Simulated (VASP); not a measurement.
# CoSi2 (I4mm) in VASP: further runs

CoSi2 is run at these levels: PBEsol; tasks: single point.

All numbers are computed with VASP 6.6.1; they aren't measurements. Logs are shortened: lines on timing, memory, paths and dates and some standing lists are left out, and cuts for length are marked.

### Step 1. The cell of the first run

It takes space group I4mm (No. 107, tetragonal). Conventional cell: a = 3.851 Å, b = 3.851 Å, c = 5.446 Å, α = 90.00°, β = 90.00°, γ = 90.00°. Within 3.1 Å of Co (site symmetry 4mm) lie 8 Si at 2.33 to 2.38 Å. Si (site symmetry 2mm) has 4 Co at 2.33 to 2.38 Å and 6 Si at 2.72 Å within 3.1 Å.

### Step 2. Single point, PBEsol (atoms displaced along a vibrational mode, the cell strained)

File INCAR:

```
ALGO = Normal ; EDIFF = 1E-6
ENCUT = 520 ; GGA = PS
ISIF = 2 ; ISMEAR = 0
LASPH = True ; LCHARG = False
LREAL = False ; LWAVE = False
NBANDS = 16 ; NELM = 100
PREC = Accurate ; SIGMA = 0.15
```

File KPOINTS:

```
k-points
0
Gamma
  14 14 14
```

File POSCAR:

```
CoSi2
1.0
    0.0000000000      2.7227620041      2.7227620041
    2.7227620041      0.0000000000      2.7227620041
    2.7227620041      2.7227620041      0.0000000000
Co Si
1 2
Direct
    0.0040186173     -0.0040186173     -0.0040186173
    0.2457836932      0.2542163068      0.2542163068
    0.7457836932      0.7542163068      0.7542163068
```

Potentials or basis: VASP PAW PBE potentials, release 64 (Co, Si).

The run is started by

```console
> cat potpaw_PBE.64/Co/POTCAR potpaw_PBE.64/Si/POTCAR > POTCAR
> mpirun -np 1 vasp_std > vasp.out
```

OUTCAR:

```text
EDIFF = 1E-6
   ENCUT = 520
   GGA = PS
   ISIF = 2
   ISMEAR = 0
   LASPH = True
   LREAL = False
   NELM = 100
   PREC = Accurate

 ion  position               nearest neighbor table
   1  0.004  0.996  0.996-   3 2.33   3 2.33   2 2.33   2 2.33   3 2.38   3 2.38   2 2.38   2 2.38

   2  0.246  0.254  0.254-   1 2.33   1 2.33   1 2.38   1 2.38   3 2.72   3 2.72   3 2.72   3 2.72
                             3 2.72   3 2.72
   3  0.746  0.754  0.754-   1 2.33   1 2.33   1 2.38   1 2.38   2 2.72   2 2.72   2 2.72   2 2.72
                             2 2.72   2 2.72

  LATTYP: Found a face centered cubic cell.
 ALAT       =     5.4455240082

  Lattice vectors:

 A1 = (   0.0000000000,   2.7227620041,   2.7227620041)
 A2 = (   2.7227620041,   0.0000000000,   2.7227620041)
 A3 = (   2.7227620041,   2.7227620041,   0.0000000000)

Analysis of symmetry for initial positions (statically):
=====================================================================
 Subroutine PRICEL returns:
 Original cell was already a primitive cell.

 Routine SETGRP: Setting up the symmetry group for a
 face centered cubic supercell.

 Subroutine GETGRP returns: Found  8 space group operations
 (whereof  8 operations were pure point group operations)
 out of a pool of 48 trial point group operations.

The static configuration has the point symmetry C_4v.

Analysis of symmetry for dynamics (positions and initial velocities):
=====================================================================
 Subroutine PRICEL returns:
 Original cell was already a primitive cell.

 Routine SETGRP: Setting up the symmetry group for a
 face centered cubic supercell.

 Subroutine GETGRP returns: Found  8 space group operations
 (whereof  8 operations were pure point group operations)
 out of a pool of 48 trial point group operations.

The dynamic configuration has the point symmetry C_4v.

 Subroutine INISYM returns: Found  8 space group operations
 (whereof  8 operations are pure point group operations),
 and found     1 'primitive' translations

----------------------------------------------------------------------------------------

                                     Primitive cell

  volume of cell :      40.3700

  direct lattice vectors                    reciprocal lattice vectors
     0.000000000  2.722762004  2.722762004    -0.183637057  0.183637057  0.183637057
     2.722762004  0.000000000  2.722762004     0.183637057 -0.183637057  0.183637057
     2.722762004  2.722762004  0.000000000     0.183637057  0.183637057 -0.183637057

  length of vectors
     3.850566953  3.850566953  3.850566953     0.318068712  0.318068712  0.318068712

  position of ions in fractional coordinates (direct lattice)
     0.004018617  0.995981383  0.995981383
     0.245783693  0.254216307  0.254216307
     0.745783693  0.754216307  0.754216307

  ion indices of the primitive-cell ions
   primitive index   ion index
                 1           1
                 2           2
                 3           3

----------------------------------------------------------------------------------------

 KPOINTS: k-points

Automatic generation of k-mesh.
 Grid dimensions read from file:
 generate k-points for:   14   14   14

 Generating k-lattice:

  Cartesian coordinates                     Fractional coordinates (reciprocal lattice)
    -0.013116933  0.013116933  0.013116933     0.071428571  0.000000000  0.000000000
     0.013116933 -0.013116933  0.013116933     0.000000000  0.071428571  0.000000000
     0.013116933  0.013116933 -0.013116933     0.000000000  0.000000000  0.071428571

  Length of vectors
     0.022719194  0.022719194  0.022719194

  Shift w.r.t. Gamma in fractional coordinates (k-lattice)
     0.000000000  0.000000000  0.000000000

 Subroutine IBZKPT returns following result:
 ===========================================

 Found    244 irreducible k-points:

 Following reciprocal coordinates:
            Coordinates               Weight
  0.000000  0.000000  0.000000      1.000000
  0.071429  0.000000  0.000000      8.000000
  0.142857  0.000000  0.000000      8.000000
  0.214286  0.000000  0.000000      8.000000
  0.285714  0.000000  0.000000      8.000000
  0.357143  0.000000  0.000000      8.000000
[... 16 lines left out ...]
 -0.428571  0.071429  0.000000     16.000000
  0.000000 -0.428571  0.071429      8.000000
 [... further k-points ...]
   k-points           NKPTS =    244   k-points in BZ     NKDIM =    244   number of bands    NBANDS=     16
   number of dos      NEDOS =    301   number of ions     NIONS =      3
   total plane-waves  NPLWV =  27000
   dimension x,y,z NGX =    30 NGY =   30 NGZ =   30
   dimension x,y,z NGXF=    60 NGYF=   60 NGZF=   60
   ions per type =               1   2
   NGX,Y,Z   is equivalent  to a cutoff of  12.95, 12.95, 12.95 a.u.
   NGXF,Y,Z  is equivalent  to a cutoff of  25.90, 25.90, 25.90 a.u.
 SYSTEM =  unknown system
   PREC   = accura    normal or accurate (medium, high low for compatibility)
   ISTART =      0    job   : 0-new  1-cont  2-samecut
   ICHARG =      2    charge: 1-file 2-atom 10-const
   ISPIN  =      1    spin polarized calculation?
   LNONCOLLINEAR =      F non collinear calculations
   LSORBIT =      F    spin-orbit coupling
   LASPH  =      T    aspherical Exc in radial PAW
   ENCUT  =  520.0 eV  38.22 Ry    6.18 a.u.   7.16  7.16  7.16*2*pi/ulx,y,z
   NELM   =    100;   NELMIN=  2; NELMDL= -5     # of ELM steps
   EDIFF  = 0.1E-05   stopping-criterion for ELM
   LREAL  =      F    real-space projection
   EDIFFG = 0.1E-04   stopping-criterion for IOM
   NSW    =      0    number of steps for IOM
   IBRION =     -1    ionic relax: 0-MD 1-quasi-New 2-CG
   NFREE  =      0    steps in history (QN), initial steepest desc. (CG)
   ISIF   =      2    stress and relaxation
   ISYM   =      2    0-nonsym 1-usesym 2-fastsym
   POTIM  = 0.5000    time-step for ionic-motion
   TEBEG  =    0.0;   TEEND  =   0.0 temperature during run
   PSTRESS=    0.0 pullay stress
   NELECT =      17.0000    total number of electrons
   NUPDOWN=      -1.0000    fix difference up-down
   EMIN   =  10.00;   EMAX   =-10.00  energy-range for DOS
   EFERMI =   0.00;   METHOD = LEGACY
   ISMEAR =     0;   SIGMA  =   0.15  broadening in eV -4-tet -1-fermi 0-gaus
   EFERMI_NEDOS =   21; number of points for ismear=-14 and -15
   IALGO  =     38    algorithm
   IMIX   =      4    mixing-type and parameters
     AMIX     =   0.40;   BMIX     =  1.00
     AMIX_MAG =   1.60;   BMIX_MAG =  1.00
  volume/ion in A,a.u.               =      13.46        90.81
  Fermi-wavevector in a.u.,A,eV,Ry     =   1.227076  2.318837 20.486503  1.505715
  Thomas-Fermi vector in A             =   2.362053
   LORBIT       =      0    0 simple, 1 ext, 2 COOP (PROOUT), +10 PAW based schemes
   GGA     = PS    functional components
   LHFCALC =     F    Hartree Fock is set to
   AEXX    =    0.0000 exact exchange contribution
   IVDW    =     0    specifies the selected vdW correction
   LEPSILON=     F    determine dielectric tensor
   LRPA    =     F    only Hartree local field effects (RPA)
 non-spin polarized calculation
 Gauss-broadening in eV      SIGMA  =   0.15
  energy-cutoff  :      520.00
  volume of cell :       40.37
 maximum number of plane-waves:      1106
 NGX is ok and might be reduce to    30
   NGX = 15   NGY = 15   NGZ = 15

 number of electron      17.0000001 magnetization

 Free energy of the ion-electron system (eV)
  ---------------------------------------------------
  ext. energy  EPLUGINS =         0.00000000
  ---------------------------------------------------
  free energy    TOTEN  =       -20.86240001 eV

  energy without entropy =      -20.85028540  energy(sigma->0) =      -20.85634271

 E-fermi :   9.3451     XC(G=0): -11.6296

 val. band max:        9.2785728592   @ k =   0.4286   0.0714   0.0000
 cond. band min:       9.3503449093   @ k =   0.4286   0.2143   0.0714
 fundamental gap:      0.0717720501
 Fermi energy:         9.3450716004

 k-point     1 :       0.0000    0.0000    0.0000
  band No.  band energies     occupation
      1      -3.3983      2.00000
      2       5.4731      2.00000
      3       5.4781      2.00000
      4       5.4781      2.00000
      5       7.5910      2.00000
      6       7.5927      2.00000
[... 8 lines left out ...]
     15      14.7983      0.00000
     16      14.8001      0.00000

 k-point     2 :       0.0714    0.0000    0.0000
  band No.  band energies     occupation
      1      -3.3236      2.00000
      2       5.2685      2.00000
      3       5.5022      2.00000
      4       5.5046      2.00000
      5       7.5683      2.00000
      6       7.5701      2.00000
[... 8 lines left out ...]
     15      14.5819      0.00000
     16      14.6722      0.00000

 k-point     3 :       0.1429    0.0000    0.0000
  band No.  band energies     occupation
      1      -3.1006      2.00000
      2       4.7172      2.00000
      3       5.5775      2.00000
      4       5.5798      2.00000
      5       7.5132      2.00000
      6       7.5153      2.00000
[... 8 lines left out ...]
     15      14.6056      0.00000
     16      15.0759      0.00000

 k-point     4 :       0.2143    0.0000    0.0000
  band No.  band energies     occupation
      1      -2.7322      2.00000
      2       3.9388      2.00000
      3       5.6869      2.00000
      4       5.6889      2.00000
      5       7.4608      2.00000
      6       7.4633      2.00000
[... 8 lines left out ...]
     15      15.3785      0.00000
     16      16.0606      0.00000

 k-point     5 :       0.2857    0.0000    0.0000
  band No.  band energies     occupation
      1      -2.2242      2.00000
      2       3.0212      2.00000
      3       5.8044      2.00000
      4       5.8059      2.00000
      5       7.4586      2.00000
      6       7.4616      2.00000
[... 8 lines left out ...]
     15      16.3991      0.00000
     16      17.0188      0.00000

 k-point     6 :       0.3571    0.0000    0.0000
  band No.  band energies     occupation
      1      -1.5862      2.00000
      2       2.0377      2.00000
      3       5.8988      2.00000
      4       5.8997      2.00000
      5       7.5471      2.00000
      6       7.5504      2.00000
[... 8 lines left out ...]
     15      17.5435      0.00000
     16      18.0503      0.00000
[... 267 lines left out ...]
 k-point    21 :       0.5000    0.0714    0.0000
  band No.  band energies     occupation
      1      -0.2685      2.00000
      2       0.5298      2.00000
      3       5.8546      2.00000
      4       5.9632      2.00000
      5       7.0900      2.00000
      6       7.7102      2.00000
[... 8 lines left out ...]
     15      19.5222      0.00000
     16      19.9352      0.00000

 k-point    22 :       0.0000    0.5000    0.0714
  band No.  band energies     occupation
      1      -0.2686      2.00000
      2       0.5297      2.00000
      3       5.8547      2.00000
      4       5.9630      2.00000
      5       7.0886      2.00000
      6       7.7209      2.00000
[... 8 lines left out ...]
     15      19.5221      0.00000
     16      19.9331      0.00000

 k-point    23 :      -0.4286    0.0714    0.0000
  band No.  band energies     occupation
      1      -0.5152      2.00000
      2       0.8020      2.00000
      3       5.7807      2.00000
      4       6.0207      2.00000
      5       7.1562      2.00000
      6       7.6053      2.00000
[... 8 lines left out ...]
     15      18.7738      0.00000
     16      19.6689      0.00000

 k-point    24 :       0.0000   -0.4286    0.0714
  band No.  band energies     occupation
      1      -0.5153      2.00000
      2       0.8020      2.00000
      3       5.7809      2.00000
      4       6.0206      2.00000
      5       7.1558      2.00000
      6       7.6036      2.00000
[... 8 lines left out ...]
     15      18.7714      0.00000
     16      19.6713      0.00000

 [... further k-points ...]

------------------------ aborting loop because EDIFF is reached ----------------------------------------

  FORCE on cell =-STRESS in cart. coord.  units (eV):
  Direction    XX          YY          ZZ          XY          YZ          ZX
  --------------------------------------------------------------------------------------
  -------------------------------------------------------------------------------------
  Total       -3.0387068     -3.0255934     -3.0255934      0.0000000      0.0000000      0.0000000
  in kB     -120.5980649   -120.0776302   -120.0776302      0.0000000      0.0000000      0.0000000
  external PRESSURE =    -120.2511084 kB  Pullay stress =       0.0000000 kB

 VOLUME and BASIS-vectors are now :
 -----------------------------------------------------------------------------
  energy-cutoff  :      520.00
  volume of cell :       40.37
      direct lattice vectors                 reciprocal lattice vectors
     0.000000000  2.722762004  2.722762004    -0.183637057  0.183637057  0.183637057
     2.722762004  0.000000000  2.722762004     0.183637057 -0.183637057  0.183637057
     2.722762004  2.722762004  0.000000000     0.183637057  0.183637057 -0.183637057

 POSITION                                       TOTAL-FORCE (eV/Angst)
 -----------------------------------------------------------------------------------
      5.42364      2.72276      2.72276         0.415462      0.000000      0.000000
      1.38434      1.36138      1.36138        -0.207731      0.000000      0.000000
      4.10710      4.08414      4.08414        -0.207731      0.000000      0.000000
 -----------------------------------------------------------------------------------
    total drift:                               -0.000154      0.000001      0.000001

  FREE ENERGIE OF THE ION-ELECTRON SYSTEM (eV)
  ---------------------------------------------------
  free  energy   TOTEN  =       -20.8624000115 eV

  energy  without entropy=      -20.8502853992  energy(sigma->0) =      -20.85634271
```

Run time: 3.8 min. Hardware: 1 thread of Intel Xeon 8259CL, shared host; peak memory 0.29 GiB.

What came out:

```
Free energy            : -20.8624 eV
Pressure               : -12.0 GPa
Largest force          : 0.415 eV/Å
Band gap on the k mesh : zero (an odd number of electrons rules out a gap without spin polarisation)
```

Forces on the atoms (eV/Å):
```
Co   0.415  0.000  0.000
Si  -0.208  0.000  0.000
Si  -0.208  0.000  0.000
```

Levels at points of the mesh, in eV from the Fermi level:
| k point | band 5 | band 6 | band 7 | band 8 | band 9 | band 10 | band 11 | band 12 | band 13 | band 14 |
| --- | --- | --- | --- | --- | --- | --- | --- | --- | --- | --- |
| (0.00, 0.00, 0.00) | -1.75 | -1.75 | 0.31 | 3.18 | 3.18 | 3.24 | 3.41 | 3.45 | 3.45 | 5.45 |
| (0.50, 0.00, 0.00) | -2.09 | -1.52 | -1.51 | -0.44 | -0.43 | 2.47 | 3.27 | 3.29 | 3.93 | 10.12 |
| (0.50, 0.50, 0.00) | -3.51 | -1.85 | -1.84 | -1.79 | -1.23 | 1.38 | 2.85 | 8.52 | 9.10 | 9.10 |
| (0.00, 0.50, 0.50) | -3.51 | -1.84 | -1.84 | -1.79 | -1.23 | 1.38 | 2.85 | 8.53 | 9.09 | 9.09 |

Caveat: the cell differs from its parent crystal (atoms displaced along a vibrational mode, the cell strained); the cell stands under tension; the PAW data sets were made with another functional, which shifts forces and pressure a little; the run has no spin polarisation. Spin polarisation is off, so any magnetic state and its effect on volume and gap are missing.

### Step 3. Single point, PBEsol (atoms displaced along a vibrational mode, the cell strained)

File INCAR:

```
SYSTEM = CoSi2
  PREC = Accurate
  ENCUT = 520
  EDIFF = 1E-6
  ISMEAR = 0
  SIGMA = 0.15
  LREAL = .False.
  LASPH = .True.
  NELM = 80
  ALGO = Normal
  ISIF = 2
  LWAVE = .False.
  LCHARG = .False.
  GGA = PS
  NBANDS = 16
```

File KPOINTS:

```
Automatic mesh
0
Gamma
  14 14 14
  0 0 0
```

File POSCAR:

```
CoSi2
1.0
    0.0000000000      2.5899443453      2.5899443453
    2.5899443453      0.0000000000      2.5899443453
    2.5899443453      2.5899443453      0.0000000000
Co Si
1 2
Direct
    0.0040186173     -0.0040186173     -0.0040186173
    0.2457836932      0.2542163068      0.2542163068
    0.7457836932      0.7542163068      0.7542163068
```

Potentials or basis: VASP PAW PBE potentials, release 64 (Co, Si).

The run is started by

```console
> cat potpaw_PBE.64/Co/POTCAR potpaw_PBE.64/Si/POTCAR > POTCAR
> mpirun -np 1 vasp_std > vasp.out
```

Wall time 2.7 min (1 thread of Intel Xeon 8259CL, shared host); peak memory 0.26 GiB.

Results (log left out):

* Free energy: -20.8304 eV
* Pressure: 17.8 GPa
* Largest force: 0.716 eV/Å
* Band gap on the k mesh: zero (an odd number of electrons rules out a gap without spin polarisation)

Forces in eV/Å, atoms in the order of the input:
```
Co   0.716  0.000  0.000
Si  -0.358  0.000  0.000
Si  -0.358  0.000  0.000
```

Stress tensor (GPa, compression positive):
```
17.71  0.00  0.00
 0.00 17.87  0.00
 0.00  0.00 17.87
```

Levels at points of the mesh, in eV from the Fermi level:
| k point | band 7 | band 8 | band 9 | band 10 | band 11 | band 12 |
| --- | --- | --- | --- | --- | --- | --- |
| (0.00, 0.00, 0.00) | 1.81 | 3.40 | 3.40 | 3.44 | 3.85 | 3.87 |
| (0.50, 0.00, 0.00) | -1.94 | -0.51 | -0.51 | 2.94 | 3.73 | 3.76 |
| (0.50, 0.50, 0.00) | -2.27 | -2.24 | -1.58 | 2.01 | 2.92 | 8.68 |
| (0.00, 0.50, 0.50) | -2.27 | -2.24 | -1.59 | 2.01 | 2.92 | 8.69 |

Caveat: the cell differs from its parent crystal (atoms displaced along a vibrational mode, the cell strained); the cell stands under pressure; the PAW data sets were made with another functional, which shifts forces and pressure a little; the run has no spin polarisation. Spin polarisation is off, so any magnetic state and its effect on volume and gap are missing.

The gap in the log of VASP goes by the Fermi energy; the results here count the filled bands.